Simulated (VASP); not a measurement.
# Mg (P6_3/mmc) in VASP: notebook

The runs below take Mg through single point, with r2SCAN.

Program: VASP 6.6.1. These are calculated values, not measurements. Logs are shortened: lines on timing, memory, paths and dates and some standing lists are left out, and cuts for length are marked.

**1. The cell of the first run**

The structure is hexagonal, space group P6_3/mmc (No. 194). The conventional cell has a = 3.179 Å, b = 3.179 Å, c = 5.157 Å, α = 90.00°, β = 90.00°, γ = 120.00°. Mg (site symmetry -6m2) has 12 Mg at 3.17 to 3.18 Å within 4.2 Å.

**2. Single point, r2SCAN**

POSCAR reads:

```
Mg
1.0
    3.1792646675      0.0000000000      0.0000000000
   -1.5896323337      2.7533239674      0.0000000000
    0.0000000000      0.0000000000      5.1568903974
Mg
2
Direct
    0.3333333333      0.6666666667      0.2500000000
    0.6666666667      0.3333333333      0.7500000000
```

INCAR.step1 reads:

```
ALGO = Normal ; EDIFF = 1E-4
ENCUT = 520 ; GGA = PE
ISMEAR = 0 ; LASPH = T
LCHARG = F ; LREAL = F
LWAVE = T ; NBANDS = 9
NELM = 80 ; PREC = Accurate
SIGMA = 0.1
```

INCAR.step2 reads:

```
ALGO = Normal ; EDIFF = 1E-6
ENCUT = 520 ; ISIF = 2
ISMEAR = 0 ; ISTART = 1
LASPH = T ; LCHARG = F
LMIXTAU = T ; LREAL = F
LWAVE = F ; METAGGA = R2SCAN
NBANDS = 9 ; NELM = 80
PREC = Accurate ; SIGMA = 0.1
```

KPOINTS reads:

```
k-points
0
Gamma
  11 11 6
```

Potentials or basis: VASP PAW PBE potentials, release 64 (Mg).

The run is started by

```bash
> cat potpaw_PBE.64/Mg/POTCAR > POTCAR
> cp INCAR.step1 INCAR
> mpirun -np 1 vasp_std > vasp.out
> cp INCAR.step2 INCAR
> mpirun -np 1 vasp_std > vasp.out
```

OUTCAR:

```text
EDIFF = 1E-6
   ENCUT = 520
   ISIF = 2
   ISMEAR = 0
   ISTART = 1
   LASPH = T
   LREAL = F
   METAGGA = R2SCAN
   NELM = 80
   PREC = Accurate

 ion  position               nearest neighbor table
   1  0.333  0.667  0.250-   2 3.17   2 3.17   2 3.17   2 3.17   2 3.17   2 3.17
   2  0.667  0.333  0.750-   1 3.17   1 3.17   1 3.17   1 3.17   1 3.17   1 3.17

  LATTYP: Found a hexagonal cell.
 ALAT       =     3.1792646675
 C/A-ratio  =     1.6220387218

  Lattice vectors:

 A1 = (   3.1792646675,   0.0000000000,   0.0000000000)
 A2 = (  -1.5896323337,   2.7533239674,   0.0000000000)
 A3 = (   0.0000000000,   0.0000000000,   5.1568903974)

Analysis of symmetry for initial positions (statically):
=====================================================================
 Subroutine PRICEL returns:
 Original cell was already a primitive cell.

 Routine SETGRP: Setting up the symmetry group for a
 hexagonal supercell.

 Subroutine GETGRP returns: Found 24 space group operations
 (whereof 12 operations were pure point group operations)
 out of a pool of 24 trial point group operations.

The static configuration has the point symmetry D_3d.
 The point group associated with its full space group is D_6h.

Analysis of symmetry for dynamics (positions and initial velocities):
=====================================================================
 Subroutine PRICEL returns:
 Original cell was already a primitive cell.

 Routine SETGRP: Setting up the symmetry group for a
 hexagonal supercell.

 Subroutine GETGRP returns: Found 24 space group operations
 (whereof 12 operations were pure point group operations)
 out of a pool of 24 trial point group operations.

The dynamic configuration has the point symmetry D_3d.
 The point group associated with its full space group is D_6h.

 Subroutine INISYM returns: Found 24 space group operations
 (whereof 12 operations are pure point group operations),
 and found     1 'primitive' translations

----------------------------------------------------------------------------------------

                                     Primitive cell

  volume of cell :      45.1411

  direct lattice vectors                    reciprocal lattice vectors
     3.179264668  0.000000000  0.000000000     0.314538142  0.181598681  0.000000000
    -1.589632334  2.753323967  0.000000000     0.000000000  0.363197361  0.000000000
[... 89 lines left out ...]
   IBRION =     -1    ionic relax: 0-MD 1-quasi-New 2-CG
   NFREE  =      0    steps in history (QN), initial steepest desc. (CG)
   ISIF   =      2    stress and relaxation
   ISYM   =      2    0-nonsym 1-usesym 2-fastsym
   POTIM  = 0.5000    time-step for ionic-motion
   TEBEG  =    0.0;   TEEND  =   0.0 temperature during run
   PSTRESS=    0.0 pullay stress
   NELECT =       4.0000    total number of electrons
   NUPDOWN=      -1.0000    fix difference up-down
   EMIN   =  10.00;   EMAX   =-10.00  energy-range for DOS
   EFERMI =   0.00;   METHOD = LEGACY
   ISMEAR =     0;   SIGMA  =   0.10  broadening in eV -4-tet -1-fermi 0-gaus
   EFERMI_NEDOS =   21; number of points for ismear=-14 and -15
   IALGO  =     38    algorithm
   IMIX   =      4    mixing-type and parameters
     AMIX     =   0.40;   BMIX     =  1.00
     AMIX_MAG =   1.60;   BMIX_MAG =  1.00
  volume/ion in A,a.u.               =      22.57       152.31
  Fermi-wavevector in a.u.,A,eV,Ry     =   0.729857  1.379229  7.247696  0.532691
  Thomas-Fermi vector in A             =   1.821682
   LORBIT       =      0    0 simple, 1 ext, 2 COOP (PROOUT), +10 PAW based schemes
   METAGGA = R2SCAN    functional components
   LHFCALC =     F    Hartree Fock is set to
   AEXX    =    0.0000 exact exchange contribution
   IVDW    =     0    specifies the selected vdW correction
   LEPSILON=     F    determine dielectric tensor
   LRPA    =     F    only Hartree local field effects (RPA)
 non-spin polarized calculation
 Gauss-broadening in eV      SIGMA  =   0.10
  energy-cutoff  :      520.00
  volume of cell :       45.14
 maximum number of plane-waves:      1232
 NGX is ok and might be reduce to    24

 number of electron       4.0000000 magnetization

 Free energy of the ion-electron system (eV)
  ---------------------------------------------------
  ext. energy  EPLUGINS =         0.00000000
  ---------------------------------------------------
  free energy    TOTEN  =        -8.31681231 eV

  energy without entropy =       -8.31553572  energy(sigma->0) =       -8.31617402

 E-fermi :   2.7203     XC(G=0):  -9.0941

 val. band max:        2.6740496623   @ k =   0.1818   0.0909   0.0000
 cond. band min:       2.7468619475   @ k =   0.1818   0.1818   0.0000
 fundamental gap:      0.0728122852
 Fermi energy:         2.7203246272

 k-point     1 :       0.0000    0.0000    0.0000
  band No.  band energies     occupation
      1      -4.7291      2.00000
      2       0.8045      2.00000
      3       1.5508      2.00000
      4      14.5285      0.00000
      5      14.5285      0.00000
      6      14.7188      0.00000
      7      14.7188      0.00000
      8      15.4448      0.00000
      9      17.3525      0.00000
[... 265 lines left out ...]
 k-point    24 :       0.1818    0.0909    0.1667
  band No.  band energies     occupation
      1      -3.3444      2.00000
      2       0.5325      2.00000
      3       4.3438      0.00000
      4       7.7855      0.00000
      5       9.4852      0.00000
      6      11.4827      0.00000
      7      13.0704      0.00000
      8      14.5003      0.00000
      9      15.1603      0.00000

 [... further k-points ...]

------------------------ aborting loop because EDIFF is reached ----------------------------------------

  FORCE on cell =-STRESS in cart. coord.  units (eV):
  Direction    XX          YY          ZZ          XY          YZ          ZX
  --------------------------------------------------------------------------------------
  -------------------------------------------------------------------------------------
  Total       -0.0661353     -0.0661353     -0.0951426     -0.0000000      0.0000000      0.0000000
  in kB       -2.3473177     -2.3473177     -3.3768633     -0.0000000      0.0000000      0.0000000
  external PRESSURE =      -2.6904995 kB  Pullay stress =       0.0000000 kB

 VOLUME and BASIS-vectors are now :
 -----------------------------------------------------------------------------
  energy-cutoff  :      520.00
  volume of cell :       45.14
      direct lattice vectors                 reciprocal lattice vectors
     3.179264668  0.000000000  0.000000000     0.314538142  0.181598681  0.000000000
    -1.589632334  2.753323967  0.000000000     0.000000000  0.363197361  0.000000000
     0.000000000  0.000000000  5.156890397     0.000000000  0.000000000  0.193915310

 POSITION                                       TOTAL-FORCE (eV/Angst)
 -----------------------------------------------------------------------------------
     -0.00000      1.83555      1.28922         0.000000      0.000000      0.000000
      1.58963      0.91777      3.86767        -0.000000     -0.000000      0.000000
 -----------------------------------------------------------------------------------
    total drift:                                0.000000     -0.000000      0.000000

  FREE ENERGIE OF THE ION-ELECTRON SYSTEM (eV)
  ---------------------------------------------------
  free  energy   TOTEN  =        -8.3168123081 eV

  energy  without entropy=       -8.3155357249  energy(sigma->0) =       -8.31617402
```

OUTCAR.step1:

```text
EDIFF = 1E-4
   ENCUT = 520
   GGA = PE
   ISMEAR = 0
   LASPH = T
[... 512 lines left out ...]
 -----------------------------------------------------------------------------------
     -0.00000      1.83555      1.28922        -0.000000      0.000000      0.000000
      1.58963      0.91777      3.86767         0.000000     -0.000000      0.000000
 -----------------------------------------------------------------------------------
    total drift:                                0.000000     -0.000000      0.000000

  FREE ENERGIE OF THE ION-ELECTRON SYSTEM (eV)
  ---------------------------------------------------
  free  energy   TOTEN  =        -3.0318802727 eV

  energy  without entropy=       -3.0311930976  energy(sigma->0) =       -3.03153669
```

OSZICAR.step1:

```text
N       E                     dE             d eps       ncg     rms          rms(c)
DAV:   1    -0.306742383014E+00   -0.30674E+00   -0.12437E+03  1152   0.310E+02
DAV:   2    -0.300423890910E+01   -0.26975E+01   -0.26131E+01  1528   0.269E+01
DAV:   3    -0.304530248878E+01   -0.41064E-01   -0.40942E-01  1539   0.279E+00
DAV:   4    -0.304542912637E+01   -0.12664E-03   -0.12663E-03  1493   0.146E-01
DAV:   5    -0.304542972875E+01   -0.60238E-06   -0.60256E-06  1479   0.973E-03    0.961E-01
DAV:   6    -0.303929755133E+01    0.61322E-02   -0.56191E-04  1386   0.187E-01    0.615E-01
DAV:   7    -0.303186921973E+01    0.74283E-02   -0.21561E-03  1208   0.323E-01    0.335E-02
DAV:   8    -0.303188027274E+01   -0.11053E-04   -0.14599E-05   926   0.234E-02
   1 F= -.30318803E+01 E0= -.30315367E+01  d E =-.687175E-03
```

Wall time 87 s (1 thread of Intel Xeon 8481C, shared host); peak memory 0.17 GiB.

What came out:

```yaml
Free_energy: -8.3168 eV
Pressure: -0.3 GPa
Band_gap_on_the_k_mesh: zero (bands 2 and 3 overlap by 2.07 eV)
```

Caveat: the PAW data sets were made with another functional, which shifts forces and pressure a little.

(Part 1 of 2 ends here.)

The gap in the log of VASP goes by the Fermi energy; the results here count the filled bands.